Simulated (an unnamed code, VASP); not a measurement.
**One calculation of K, two programs**

```
CELL_PARAMETERS angstrom
-2.05168 2.24074 7.70358
2.72609 -2.24074 7.88867
2.05168 2.24074 -7.70358
ATOMIC_POSITIONS crystal
K 0.25616 0.73065 0.47449
K 0.49384 0.51935 0.02551
```

Alike in both runs: task single point; functional PBE; k mesh 12 × 12 × 12; occupations gaussian, width 0.1 eV; no spin polarisation.

```csv
,VASP,unnamed code
version,VASP 6.6.1,unnamed code
potentials or method,"VASP PAW PBE potentials, release 64 (K_sv), cutoff 520 eV","scalar-relativistic, plane waves, PAW"
valence electrons in the cell,18,18
```

|  | VASP | unnamed code | unnamed code less VASP |
| --- | --- | --- | --- |
| gap on the k mesh at the Fermi level (eV) | none | none | - |
| pressure (GPa) | -0.1 | -0.1 | +0.01 |
| traceless stress, the component that is largest in VASP (GPa) | 0.30 | 0.30 | 0.000 |
| rms of the force components (eV/Å) | 0.057 | 0.057 | +0.0002 |

Atom by atom the forces differ by 0.000 eV/Å (rms over components). A gap of «none» marks a metal or a gap that the smearing closes. With one functional, cell and mesh, what is left measures potentials, basis and numerics.
